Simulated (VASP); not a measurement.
# SiO2 (P4_2/mnm) in VASP: further runs, part 2 of 2

VASP 6.6.1. Earlier steps stand in the parts before.

## (3) Single point, PBE

This run uses another cell than the first one, of 8.16 Å³/atom.

File INCAR:

```
SYSTEM = SiO2
ALGO     = Normal         ! electronic algorithm
EDIFF    = 1E-6           ! SCF threshold, eV
ENCUT    = 600            ! plane-wave cutoff, eV
GGA      = PE             ! functional
GGA_COMPAT= .FALSE.      
ISIF     = 2              ! what is computed and relaxed
ISMEAR   = 0              ! smearing method
LASPH    = .TRUE.         ! aspherical terms in the spheres
LCHARG   = .FALSE.        ! write CHGCAR
LREAL    = .FALSE.        ! projectors in reciprocal space
LWAVE    = .FALSE.        ! write WAVECAR
NBANDS   = 25             ! bands
NELM     = 120            ! most SCF steps
PREC     = Accurate       ! precision mode
SIGMA    = 0.01           ! smearing width, eV
```

File KPOINTS:

```
k-points
0
G
  6 6 8
  0 0 0
```

File POSCAR:

```
SiO2
1.0
    4.2502806574      0.0000000000      0.0000000000
    0.0000000000      4.2502806574      0.0000000000
    0.0000000000      0.0000000000      2.7117631025
Si O
2 4
Direct
    0.0000000000      0.0000000000      0.0000000000
    0.5000000000      0.5000000000      0.5000000000
    0.3059000000      0.3059000000      0.0000000000
    0.1941000000      0.8059000000      0.5000000000
    0.6941000000      0.6941000000      0.0000000000
    0.8059000000      0.1941000000      0.5000000000
```

Potentials or basis: VASP PAW PBE potentials, release 64 (Si, O).

Command:

```sh
> cat potpaw_PBE.64/Si/POTCAR potpaw_PBE.64/O/POTCAR > POTCAR
> mpirun -np 1 vasp_std > vasp.out
```

OUTCAR:

```text
SYSTEM = SiO2
   EDIFF = 1E-6
   ENCUT = 600
   GGA = PE
   ISIF = 2
   ISMEAR = 0
   LASPH = .TRUE.
   LREAL = .FALSE.
   NELM = 120
   PREC = Accurate

 ion  position               nearest neighbor table
   1  0.000  0.000  0.000-   4 1.79   6 1.79   4 1.79   6 1.79   5 1.84   3 1.84
   2  0.500  0.500  0.500-   3 1.79   5 1.79   3 1.79   5 1.79   4 1.84   6 1.84
   3  0.306  0.306  0.000-   2 1.79   2 1.79   1 1.84
   4  0.194  0.806  0.500-   1 1.79   1 1.79   2 1.84
   5  0.694  0.694  0.000-   2 1.79   2 1.79   1 1.84
   6  0.806  0.194  0.500-   1 1.79   1 1.79   2 1.84

  LATTYP: Found a simple tetragonal cell.
 ALAT       =     4.2502806574
 C/A-ratio  =     0.6380197735

  Lattice vectors:

 A1 = (   4.2502806574,   0.0000000000,   0.0000000000)
 A2 = (   0.0000000000,   4.2502806574,   0.0000000000)
 A3 = (   0.0000000000,   0.0000000000,   2.7117631025)

Analysis of symmetry for initial positions (statically):
=====================================================================
 Subroutine PRICEL returns:
 Original cell was already a primitive cell.

 Routine SETGRP: Setting up the symmetry group for a
 simple tetragonal supercell.

 Subroutine GETGRP returns: Found 16 space group operations
 (whereof  8 operations were pure point group operations)
 out of a pool of 16 trial point group operations.

The static configuration has the point symmetry D_2h.
 The point group associated with its full space group is D_4h.

Analysis of symmetry for dynamics (positions and initial velocities):
=====================================================================
 Subroutine PRICEL returns:
 Original cell was already a primitive cell.

 Routine SETGRP: Setting up the symmetry group for a
 simple tetragonal supercell.

[... 132 lines left out ...]
     AMIX     =   0.40;   BMIX     =  1.00
     AMIX_MAG =   1.60;   BMIX_MAG =  1.00
  volume/ion in A,a.u.               =       8.16        55.10
  Fermi-wavevector in a.u.,A,eV,Ry     =   1.420461  2.684281 27.452585  2.017708
  Thomas-Fermi vector in A             =   2.541373
   LORBIT       =      0    0 simple, 1 ext, 2 COOP (PROOUT), +10 PAW based schemes
   GGA     = PE    functional components
   LHFCALC =     F    Hartree Fock is set to
   AEXX    =    0.0000 exact exchange contribution
   IVDW    =     0    specifies the selected vdW correction
   LEPSILON=     F    determine dielectric tensor
   LRPA    =     F    only Hartree local field effects (RPA)
 non-spin polarized calculation
 Gauss-broadening in eV      SIGMA  =   0.01
  energy-cutoff  :      600.00
  volume of cell :       48.99
 maximum number of plane-waves:      1648
 NGX is ok and might be reduce to    36

 number of electron      32.0000011 magnetization

 Free energy of the ion-electron system (eV)
  ---------------------------------------------------
  ext. energy  EPLUGINS =         0.00000000
  ---------------------------------------------------
  free energy    TOTEN  =       -46.31810777 eV

  energy without entropy =      -46.31810777  energy(sigma->0) =      -46.31810777

 E-fermi :   7.5998     XC(G=0): -12.0098

 val. band max:        7.5577512381   @ k =   0.0000   0.0000   0.0000
 cond. band min:      12.2710981784   @ k =   0.0000   0.0000   0.0000
 fundamental gap:      4.7133469403
 Fermi energy:         7.5997728220

 k-point     1 :       0.0000    0.0000    0.0000
  band No.  band energies     occupation
      1     -14.5026      2.00000
      2     -11.1283      2.00000
      3     -11.1283      2.00000
      4     -10.9024      2.00000
      5      -3.0427      2.00000
      6       1.3882      2.00000
[... 661 lines left out ...]
     24      20.2294      0.00000
     25      20.9921      0.00000

 [... further k-points ...]

------------------------ aborting loop because EDIFF is reached ----------------------------------------

  FORCE on cell =-STRESS in cart. coord.  units (eV):
  Direction    XX          YY          ZZ          XY          YZ          ZX
  --------------------------------------------------------------------------------------
  -------------------------------------------------------------------------------------
  Total       -1.4515108     -1.4515108     -1.8973895      0.0000000      0.0000000      0.0000000
  in kB      -47.4726966    -47.4726966    -62.0554761      0.0000000      0.0000000      0.0000000
  external PRESSURE =     -52.3336231 kB  Pullay stress =       0.0000000 kB

 VOLUME and BASIS-vectors are now :
 -----------------------------------------------------------------------------
  energy-cutoff  :      600.00
  volume of cell :       48.99
      direct lattice vectors                 reciprocal lattice vectors
     4.250280657  0.000000000  0.000000000     0.235278581  0.000000000  0.000000000
     0.000000000  4.250280657  0.000000000     0.000000000  0.235278581  0.000000000
     0.000000000  0.000000000  2.711763102     0.000000000  0.000000000  0.368763776

 POSITION                                       TOTAL-FORCE (eV/Angst)
 -----------------------------------------------------------------------------------
      0.00000      0.00000      0.00000        -0.000000      0.000000      0.000000
      2.12514      2.12514      1.35588        -0.000000      0.000000      0.000000
      1.30016      1.30016      0.00000         0.167308      0.167308      0.000000
      0.82498      3.42530      1.35588        -0.167308      0.167308      0.000000
      2.95012      2.95012      0.00000        -0.167308     -0.167308     -0.000000
      3.42530      0.82498      1.35588         0.167308     -0.167308     -0.000000
 -----------------------------------------------------------------------------------
    total drift:                                0.000000      0.000000     -0.000000

  FREE ENERGIE OF THE ION-ELECTRON SYSTEM (eV)
  ---------------------------------------------------
  free  energy   TOTEN  =       -46.3181077744 eV

  energy  without entropy=      -46.3181077744  energy(sigma->0) =      -46.31810777
```

OSZICAR:

```text
N       E                     dE             d eps       ncg     rms          rms(c)
DAV:   1     0.150794458223E+03    0.15079E+03   -0.18966E+04  2516   0.138E+03
DAV:   2    -0.431055206113E+02   -0.19390E+03   -0.18549E+03  3263   0.293E+02
DAV:   3    -0.508041552329E+02   -0.76986E+01   -0.76615E+01  3327   0.551E+01
DAV:   4    -0.508554416402E+02   -0.51286E-01   -0.51271E-01  2868   0.521E+00
DAV:   5    -0.508558628801E+02   -0.42124E-03   -0.42116E-03  3346   0.454E-01    0.166E+01
DAV:   6    -0.462504411074E+02    0.46054E+01   -0.13124E+01  3159   0.243E+01    0.749E+00
DAV:   7    -0.462994704196E+02   -0.49029E-01   -0.74239E-01  3162   0.490E+00    0.284E+00
DAV:   8    -0.463114106278E+02   -0.11940E-01   -0.26597E-02  3148   0.141E+00    0.107E+00
DAV:   9    -0.463179189250E+02   -0.65083E-02   -0.98208E-03  3196   0.837E-01    0.260E-01
DAV:  10    -0.463181374061E+02   -0.21848E-03   -0.64256E-04  3122   0.176E-01    0.510E-02
DAV:  11    -0.463181066623E+02    0.30744E-04   -0.11346E-04  3258   0.764E-02    0.922E-03
DAV:  12    -0.463181076849E+02   -0.10227E-05   -0.66308E-06  3073   0.180E-02    0.352E-03
DAV:  13    -0.463181077744E+02   -0.89475E-07   -0.54071E-07  2170   0.540E-03
   1 F= -.46318108E+02 E0= -.46318108E+02  d E =-.419954E-12
```

stdout:

```text
POSCAR found type information on POSCAR SiO
 POSCAR found :  2 types and       6 ions
 scaLAPACK will be used
 LDA part: xc-table for (Slater+PW92), standard interpolation
 POSCAR, INCAR and KPOINTS ok, starting setup
 FFT: planning ... GRIDC
 FFT: planning ... GRID_SOFT
 FFT: planning ... GRID
 WAVECAR not read
 entering main loop
```

It took 40 s on 1 thread of Intel Xeon 8481C, shared host; peak memory 0.2 GiB.

What came out:

| Item | Value |
| --- | --- |
| Free energy | -46.3181 eV |
| Pressure | -5.2 GPa |
| Largest force | 0.237 eV/Å |
| Band gap on the k mesh | 4.71 eV |

Forces in eV/Å, atoms in the order of the input:
```
Si   0.000  0.000  0.000
Si   0.000  0.000  0.000
O    0.167  0.167  0.000
O   -0.167  0.167  0.000
O   -0.167 -0.167  0.000
O    0.167 -0.167  0.000
```

Caveat: the cell stands under tension. A k mesh can miss the band edges.

## (4) Single point, PBE

This run uses another cell than the first one, of 7.96 Å³/atom.

File INCAR:

```
SYSTEM = SiO2
PREC = Accurate
ENCUT = 600
EDIFF = 1E-6
ISMEAR = 0
SIGMA = 0.01
LREAL = .FALSE.
LASPH = .TRUE.
NELM = 120
ALGO = Normal
ISIF = 2
LWAVE = .FALSE.
LCHARG = .TRUE.
GGA = PE
LELF = .TRUE.
LVHAR = .TRUE.
NBANDS = 25
GGA_COMPAT = .FALSE.
```

File KPOINTS:

```
Automatic mesh
0
G
  6 6 8
  0 0 0
```

Changes to POSCAR since step 3:

```diff
@@ -2,5 +2,5 @@
 1.0
-    4.2502806574      0.0000000000      0.0000000000
-    0.0000000000      4.2502806574      0.0000000000
-    0.0000000000      0.0000000000      2.7117631025
+    4.2141063018      0.0000000000      0.0000000000
+    0.0000000000      4.2141063018      0.0000000000
+    0.0000000000      0.0000000000      2.6886831483
 Si O
```

Command:

```sh
> cat potpaw_PBE.64/Si/POTCAR potpaw_PBE.64/O/POTCAR > POTCAR
> mpirun -np 1 vasp_std > vasp.out
```

It took 49 s on 1 thread of Intel Xeon 8481C, shared host; peak memory 0.2 GiB.

Results (log left out):

* Free energy: -46.3252 eV
* Pressure: 2.3 GPa
* Largest force: 0.076 eV/Å
* Band gap on the k mesh: 5.16 eV

Forces on the atoms (eV/Å):
```
Si   0.000  0.000  0.000
Si   0.000  0.000  0.000
O    0.054  0.054  0.000
O   -0.054  0.054  0.000
O   -0.054 -0.054  0.000
O    0.054 -0.054  0.000
```

Stress tensor (GPa, compression positive):
```
2.27 0.00 0.00
0.00 2.27 0.00
0.00 0.00 2.49
```

Levels at points of the mesh, in eV from the valence-band top:
```tsv
k point	band 13	band 14	band 15	band 16	band 17	band 18	band 19	band 20
(0.00, 0.00, 0.00)	-2.49	-0.87	-0.87	0.00	5.16	6.61	8.30	8.30
(0.50, 0.00, 0.00)	-2.64	-2.64	-1.04	-1.04	7.41	7.41	8.90	8.90
(0.50, 0.50, 0.00)	-2.62	-2.62	-2.20	-2.20	7.13	7.13	9.84	9.84
(0.00, 0.00, 0.50)	-2.96	-2.96	-2.59	-2.59	8.75	8.75	12.40	12.40
(0.50, 0.00, 0.50)	-2.23	-2.23	-1.70	-1.70	8.50	8.50	9.58	9.58
(0.50, 0.50, 0.50)	-1.72	-1.72	-1.50	-1.50	6.86	6.86	10.84	10.84
```

## (5) The runs side by side

```csv
cell,gap on the mesh (eV),pressure (GPa),largest force (eV/Å)
"a = 4.063, b = 4.063, c = 2.592 Å, 6 atoms",7.02,45.2,0.73
"a = 4.250, b = 4.250, c = 2.712 Å, 6 atoms",4.71,-5.2,0.24
"a = 4.214, b = 4.214, c = 2.689 Å, 6 atoms",5.16,2.3,0.08
```

Alike in all rows: task single point; level PBE; potentials or basis VASP PAW PBE potentials, release 64 (Si, O); no spin polarisation; k mesh 6 × 6 × 8; cutoff (eV) 600; smearing gaussian 0.01 eV.

Caveats: the stress differs along the axes, from 42 to 51 GPa (at least some runs); the cell stands under tension (at least some runs).

Absolute energies hang on the potentials; compare differences alone.
